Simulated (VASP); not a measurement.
# CuF3 (Pm-3m) in VASP: single point with PBE

Aim: the single point of CuF3 with PBE.

Everything below comes from runs of VASP 6.6.1. Logs are shortened: lines on timing, memory, paths and dates and some standing lists are left out, and cuts for length are marked.

**1. The cell of the first run**

The structure is cubic, space group Pm-3m (No. 221). The conventional cell has a = 3.790 Å, b = 3.790 Å, c = 3.790 Å, α = 90.00°, β = 90.00°, γ = 90.00°. Within 2.5 Å of Cu (site symmetry m-3m) lie 6 F at 1.89 Å. F (site symmetry 4/mmm) has 2 Cu at 1.89 Å within 2.5 Å.

**2. Single point, PBE, collinear spin**

Input file POSCAR:

```
CuF3
1.0
    3.7897726989      0.0000000000      3.7897726989
    0.0000000000      3.7897726989      3.7897726989
    0.0000000000      0.0000000000      7.5795453978
Cu F
2 6
Direct
    0.0000000000      0.0000000000      0.0000000000
    0.0000000000      0.0000000000      0.5000000000
    0.5000000000      0.0000000000      0.7500000000
    0.0000000000      0.0000000000      0.2500000000
    0.0000000000      0.5000000000      0.7500000000
    0.5000000000      0.0000000000      0.2500000000
    0.0000000000      0.0000000000      0.7500000000
    0.0000000000      0.5000000000      0.2500000000
```

Input file INCAR.step1:

```
SYSTEM = CuF3
PREC = Accurate
ENCUT = 520
EDIFF = 1E-6
ISMEAR = 0
SIGMA = 0.05
LREAL = .False.
LASPH = .True.
NELM = 150
ALGO = Normal
ISIF = 2
LWAVE = .False.
LCHARG = .True.
ISPIN = 2
MAGMOM = 0.78 -0.78 0 0 0 0 0 0
LMAXMIX = 4
GGA = PE
NBANDS = 46
```

Input file KPOINTS.step1:

```
regular mesh
0
Gamma
  10 10 5
  0 0 0
```

Input file INCAR.step2:

```
SYSTEM = CuF3
PREC = Accurate
ENCUT = 520
EDIFF = 1E-6
ISMEAR = -5
SIGMA = 0.05
LREAL = .False.
LASPH = .True.
NELM = 150
ALGO = Normal
ISIF = 2
LWAVE = .False.
LCHARG = .False.
ISPIN = 2
MAGMOM = 0.78 -0.78 0 0 0 0 0 0
LORBIT = 11
LMAXMIX = 4
GGA = PE
NBANDS = 46
NEDOS = 2001
ICHARG = 11
```

Input file KPOINTS.step2:

```
regular mesh
0
Gamma
  15 15 8
  0 0 0
```

Potentials or basis: VASP PAW PBE potentials, release 64 (Cu, F).

The run is started by

```sh
$ cat potpaw_PBE.64/Cu/POTCAR potpaw_PBE.64/F/POTCAR > POTCAR
$ cp INCAR.step1 INCAR
$ cp KPOINTS.step1 KPOINTS
$ mpirun -np 1 vasp_std > vasp.out
$ cp INCAR.step2 INCAR
$ cp KPOINTS.step2 KPOINTS
$ mpirun -np 1 vasp_std > vasp.out
```

OUTCAR:

```text
SYSTEM = CuF3
   PREC = Accurate
   ENCUT = 520
   EDIFF = 1E-6
   ISMEAR = -5
   LREAL = .False.
   LASPH = .True.
   NELM = 150
   ISIF = 2
   ISPIN = 2
   LORBIT = 11
   GGA = PE
   ICHARG = 11

 ion  position               nearest neighbor table
   1  0.000  0.000  0.000-   3 1.89   4 1.89   5 1.89   7 1.89   8 1.89   6 1.89
   2  0.000  0.000  0.500-   4 1.89   6 1.89   7 1.89   8 1.89   5 1.89   3 1.89
   3  0.500  0.000  0.750-   2 1.89   1 1.89
   4  0.000  0.000  0.250-   1 1.89   2 1.89
   5  0.000  0.500  0.750-   2 1.89   1 1.89
   6  0.500  0.000  0.250-   1 1.89   2 1.89
   7  0.000  0.000  0.750-   1 1.89   2 1.89
   8  0.000  0.500  0.250-   1 1.89   2 1.89

  LATTYP: Found a face centered cubic cell.
 ALAT       =     7.5795453978

  Lattice vectors:

 A1 = (   3.7897726989,  -3.7897726989,   0.0000000000)
 A2 = (   3.7897726989,   0.0000000000,   3.7897726989)
 A3 = (   0.0000000000,  -3.7897726989,   3.7897726989)

Analysis of symmetry for initial positions (statically):
=====================================================================
 Subroutine PRICEL returns following result:

  LATTYP: Found a simple cubic cell.
 ALAT       =     3.7897726989
[... 12 lines left out ...]
 Subroutine GETGRP returns: Found 48 space group operations
 (whereof 48 operations were pure point group operations)
 out of a pool of 48 trial point group operations.

The static configuration has the point symmetry O_h .

Analysis of symmetry for dynamics (positions and initial velocities):
=====================================================================
 Subroutine PRICEL returns following result:

  LATTYP: Found a simple cubic cell.
 ALAT       =     3.7897726989
[... 12 lines left out ...]
 Subroutine GETGRP returns: Found 48 space group operations
 (whereof 48 operations were pure point group operations)
 out of a pool of 48 trial point group operations.

The dynamic configuration has the point symmetry O_h .

Analysis of structural, dynamic, and magnetic symmetry:
=====================================================================
 Subroutine PRICEL returns following result:

  LATTYP: Found a simple cubic cell.
 ALAT       =     3.7897726989
[... 12 lines left out ...]
 Subroutine GETGRP returns: Found 48 space group operations
 (whereof 48 operations were pure point group operations)
 out of a pool of 48 trial point group operations.

The overall configuration has the point symmetry O_h .

 Subroutine INISYM returns: Found 48 space group operations
 (whereof 48 operations are pure point group operations),
 and found     2 'primitive' translations

----------------------------------------------------------------------------------------

                                     Primitive cell

  volume of cell :      54.4301

  direct lattice vectors                    reciprocal lattice vectors
     0.000000000 -3.789772699  0.000000000     0.000000000 -0.263868068  0.000000000
     3.789772699  0.000000000  0.000000000     0.263868068  0.000000000  0.000000000
     0.000000000  0.000000000  3.789772699     0.000000000  0.000000000  0.263868068

  length of vectors
     3.789772699  3.789772699  3.789772699     0.263868068  0.263868068  0.263868068

  position of ions in fractional coordinates (direct lattice)
     0.000000000  0.000000000  0.000000000
     0.000000000  0.500000000  0.000000000
     0.000000000  0.000000000  0.500000000
     0.500000000  0.000000000  0.000000000

  ion indices of the primitive-cell ions
   primitive index   ion index
                 1           1
                 2           3
                 3           4
                 4           5

----------------------------------------------------------------------------------------

 KPOINTS: regular mesh

Automatic generation of k-mesh.
 Grid dimensions read from file:
 generate k-points for:   15   15    8

 Generating k-lattice:

  Cartesian coordinates                     Fractional coordinates (reciprocal lattice)
     0.017591205  0.000000000  0.000000000     0.066666667  0.000000000  0.000000000
     0.000000000  0.017591205  0.000000000     0.000000000  0.066666667  0.000000000
    -0.016491754 -0.016491754  0.016491754     0.000000000  0.000000000  0.125000000

  Length of vectors
     0.017591205  0.017591205  0.028564556

  Shift w.r.t. Gamma in fractional coordinates (k-lattice)
     0.000000000  0.000000000  0.000000000

 -----------------------------------------------------------------------------
|                                                                             |
|           W    W    AA    RRRRR   N    N  II  N    N   GGGG   !!!           |
|           W    W   A  A   R    R  NN   N  II  NN   N  G    G  !!!           |
|           W    W  A    A  R    R  N N  N  II  N N  N  G       !!!           |
|           W WW W  AAAAAA  RRRRR   N  N N  II  N  N N  G  GGG   !            |
|           WW  WW  A    A  R   R   N   NN  II  N   NN  G    G                |
|           W    W  A    A  R    R  N    N  II  N    N   GGGG   !!!           |
|                                                                             |
[... 14 lines left out ...]

 Subroutine IBZKPT returns following result:
 ===========================================

 Found    460 irreducible k-points:

 Following reciprocal coordinates:
            Coordinates               Weight
  0.000000  0.000000  0.000000      1.000000
  0.066667  0.000000  0.000000      4.000000
  0.133333  0.000000  0.000000      4.000000
  0.200000  0.000000  0.000000      4.000000
  0.266667  0.000000  0.000000      4.000000
  0.333333  0.000000  0.000000      4.000000
[... 16 lines left out ...]
  0.266667  0.200000  0.000000      8.000000
  0.333333  0.200000  0.000000      8.000000
 [... further k-points ...]
   k-points           NKPTS =    460   k-points in BZ     NKDIM =    460   number of bands    NBANDS=     46
   number of dos      NEDOS =   2001   number of ions     NIONS =      8
   total plane-waves  NPLWV =  89600
   dimension x,y,z NGX =    40 NGY =   40 NGZ =   56
   dimension x,y,z NGXF=    80 NGYF=   80 NGZF=  112
   ions per type =               2   6
   NGX,Y,Z   is equivalent  to a cutoff of  12.41, 12.41, 12.28 a.u.
   NGXF,Y,Z  is equivalent  to a cutoff of  24.81, 24.81, 24.57 a.u.
 SYSTEM =  CuF3
   PREC   = accura    normal or accurate (medium, high low for compatibility)
   ISTART =      0    job   : 0-new  1-cont  2-samecut
   ICHARG =     11    charge: 1-file 2-atom 10-const
   ISPIN  =      2    spin polarized calculation?
   LNONCOLLINEAR =      F non collinear calculations
   LSORBIT =      F    spin-orbit coupling
   LASPH  =      T    aspherical Exc in radial PAW
   ENCUT  =  520.0 eV  38.22 Ry    6.18 a.u.   9.97  9.97 14.09*2*pi/ulx,y,z
   NELM   =    150;   NELMIN=  2; NELMDL=  0     # of ELM steps
   EDIFF  = 0.1E-05   stopping-criterion for ELM
   LREAL  =      F    real-space projection
   EDIFFG = 0.1E-04   stopping-criterion for IOM
   NSW    =      0    number of steps for IOM
   IBRION =     -1    ionic relax: 0-MD 1-quasi-New 2-CG
   NFREE  =      0    steps in history (QN), initial steepest desc. (CG)
   ISIF   =      2    stress and relaxation
   ISYM   =      2    0-nonsym 1-usesym 2-fastsym
   POTIM  = 0.5000    time-step for ionic-motion
   TEBEG  =    0.0;   TEEND  =   0.0 temperature during run
   PSTRESS=    0.0 pullay stress
   NELECT =      64.0000    total number of electrons
   NUPDOWN=      -1.0000    fix difference up-down
   EMIN   =  10.00;   EMAX   =-10.00  energy-range for DOS
   EFERMI =   0.00;   METHOD = LEGACY
   ISMEAR =    -5;   SIGMA  =   0.05  broadening in eV -4-tet -1-fermi 0-gaus
   EFERMI_NEDOS =   21; number of points for ismear=-14 and -15
   IALGO  =     38    algorithm
   IMIX   =      4    mixing-type and parameters
     AMIX     =   0.40;   BMIX     =  1.00
     AMIX_MAG =   1.60;   BMIX_MAG =  1.00
  volume/ion in A,a.u.               =      13.61        91.83
  Fermi-wavevector in a.u.,A,eV,Ry     =   1.371445  2.591655 25.590665  1.880861
  Thomas-Fermi vector in A             =   2.497141
   LORBIT       =     11    0 simple, 1 ext, 2 COOP (PROOUT), +10 PAW based schemes
   GGA     = PE    functional components
   LHFCALC =     F    Hartree Fock is set to
   AEXX    =    0.0000 exact exchange contribution
   IVDW    =     0    specifies the selected vdW correction
   LEPSILON=     F    determine dielectric tensor
   LRPA    =     F    only Hartree local field effects (RPA)
 spin polarized calculation
 Fermi weights with tetrahedron method with Bloechl corrections
  energy-cutoff  :      520.00
  volume of cell :      108.86
 maximum number of plane-waves:      2952

 number of electron      64.0000019 magnetization       0.0000000

 Free energy of the ion-electron system (eV)
  ---------------------------------------------------
  ext. energy  EPLUGINS =         0.00000000
  ---------------------------------------------------
  free energy    TOTEN  =       -28.83128575 eV

  energy without entropy =      -28.83128575  energy(sigma->0) =      -28.83128575

 E-fermi :  -2.6342     XC(G=0):  -8.8412

 val. band max:       -2.6434447529   @ k =   0.0000   0.0000   0.5000
 cond. band min:      -2.4711515091   @ k =   0.4000   0.0000   0.0000
 fundamental gap:      0.1722932438
 Fermi energy:        -2.6341603993

 spin component 1

 k-point     1 :       0.0000    0.0000    0.0000
  band No.  band energies     occupation
      1     -23.9676      1.00000
      2     -23.1883      1.00000
      3     -23.1883      1.00000
      4     -23.1883      1.00000
      5     -23.0383      1.00000
      6     -23.0383      1.00000
[... 1117 lines left out ...]
     43      14.0866      0.00000
     44      14.5955      0.00000

 [... further k-points ...]

 spin component 2

 k-point     1 :       0.0000    0.0000    0.0000
  band No.  band energies     occupation
      1     -23.9676      1.00000
      2     -23.1883      1.00000
      3     -23.1883      1.00000
      4     -23.1883      1.00000
      5     -23.0383      1.00000
      6     -23.0383      1.00000
[... 1117 lines left out ...]
     43      14.0866      0.00000
     44      14.5955      0.00000

 [... further k-points ...]

 [bands above 44 left out]

------------------------ aborting loop because EDIFF is reached ----------------------------------------

  FORCE on cell =-STRESS in cart. coord.  units (eV):
  Direction    XX          YY          ZZ          XY          YZ          ZX
  --------------------------------------------------------------------------------------
  -------------------------------------------------------------------------------------
  Total        0.2766409      0.2766409      0.2766409     -0.0000000      0.0000000     -0.0000000
  in kB        4.0715285      4.0715285      4.0715285     -0.0000000      0.0000000     -0.0000000
  external PRESSURE =       4.0715285 kB  Pullay stress =       0.0000000 kB

 VOLUME and BASIS-vectors are now :
 -----------------------------------------------------------------------------
  energy-cutoff  :      520.00
  volume of cell :      108.86
      direct lattice vectors                 reciprocal lattice vectors
     3.789772699  0.000000000  3.789772699     0.263868068  0.000000000  0.000000000
     0.000000000  3.789772699  3.789772699     0.000000000  0.263868068  0.000000000
     0.000000000  0.000000000  7.579545398    -0.131934034 -0.131934034  0.131934034

 POSITION                                       TOTAL-FORCE (eV/Angst)
 -----------------------------------------------------------------------------------
      0.00000      0.00000      0.00000         0.000000     -0.000000     -0.000000
      0.00000      0.00000      3.78977        -0.000000      0.000000     -0.000000
      1.89489      0.00000      7.57955         0.000000     -0.000000      0.000000
      0.00000      0.00000      1.89489         0.000000      0.000000     -0.000000
      0.00000      1.89489      7.57955        -0.000000     -0.000000      0.000000
      1.89489      0.00000      3.78977         0.000000     -0.000000     -0.000000
      0.00000      0.00000      5.68466         0.000000      0.000000     -0.000000
      0.00000      1.89489      3.78977        -0.000000     -0.000000     -0.000000
 -----------------------------------------------------------------------------------
    total drift:                               -0.000000     -0.000000      0.000000

  FREE ENERGIE OF THE ION-ELECTRON SYSTEM (eV)
  ---------------------------------------------------
  free  energy   TOTEN  =       -28.8312857474 eV

  energy  without entropy=      -28.8312857474  energy(sigma->0) =      -28.83128575

 total charge

# of ion       s       p       d       tot
------------------------------------------
    1        0.332   0.452   8.865   9.648
    2        0.332   0.452   8.865   9.648
    3        1.740   4.311   0.000   6.051
    4        1.740   4.311   0.000   6.051
    5        1.740   4.311   0.000   6.051
    6        1.740   4.311   0.000   6.051
    7        1.740   4.311   0.000   6.051
    8        1.740   4.311   0.000   6.051
--------------------------------------------------
tot         11.106  26.769  17.729  55.603

 magnetization (x)

# of ion       s       p       d       tot
------------------------------------------
    1       -0.011  -0.015   0.668   0.642
    2        0.011   0.015  -0.668  -0.642
    3        0.000   0.000   0.000   0.000
    4        0.000   0.000   0.000   0.000
    5        0.000   0.000   0.000   0.000
    6        0.000   0.000   0.000   0.000
    7        0.000   0.000   0.000   0.000
    8        0.000   0.000   0.000   0.000
--------------------------------------------------
tot          0.000   0.000   0.000   0.000
```

Wall time 84 min (1 thread of Oxide Virtual Turin-like, shared host); peak memory 2.5 GiB.

What came out:

```yaml
Net_moment: 0.00 μB per cell
Site_moments: Cu +0.64, -0.64; F +0.00 μB
Valence_electrons_inside_the_program's_atomic_spheres: Cu 9.65; F 6.05
```
